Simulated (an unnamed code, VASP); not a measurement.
PC5 in VASP and in the unnamed code

```
CELL_PARAMETERS angstrom
0.00000 3.03152 3.03152
3.03152 0.00000 3.03152
3.03152 3.03152 0.00000
ATOMIC_POSITIONS crystal
P 0.00000 0.00000 0.00000
C 0.25000 0.25000 0.25000
C 0.59160 0.59160 0.22519
C 0.59160 0.22519 0.59160
C 0.22519 0.59160 0.59160
C 0.59160 0.59160 0.59160
```

Change from the starting cell: species swapped into the TbCu5 type (F-43m, No. 216).

Alike in both runs: functional PBE; k mesh 10 × 10 × 10; occupations gaussian, width 0.1 eV; no spin polarisation.

The unnamed code relaxed the structure, and its values are those at the end. VASP's run is a single point on that final structure, the one shown.

|  | VASP | unnamed code |
| --- | --- | --- |
| version | VASP 6.6.1 | unnamed code |
| potentials or method | VASP PAW PBE potentials, release 64 (P, C) | scalar-relativistic, plane waves, PAW |
| plane-wave cutoff (eV) | 520 | 420 |
| valence electrons in the cell | 25 | 25 |

The unnamed code gave:

* gap on the k mesh at the Fermi level (eV): none
* pressure (GPa): 0.0
* rms of the force components (eV/Å): 0.003

Q: What did VASP give for the same quantities?

A: gap on the k mesh at the Fermi level (eV): none; pressure (GPa): 0.4; rms of the force components (eV/Å): 0.060.

A gap of «none» marks a metal or a gap that the smearing closes.

Time and hardware:

- unnamed code: 30 s of wall time on 1 thread of an Arm Neoverse V1, started by `dft run input.yaml --threads 1 --pin off --max-ram 2560MiB --backend cpu --events-out ev --progress --plain --runs-dir out`.

Each run was timed once on a host shared with other jobs, which can slow it. The unnamed code's time covers its whole relaxation, of 4 steps. The unnamed code was a development build.
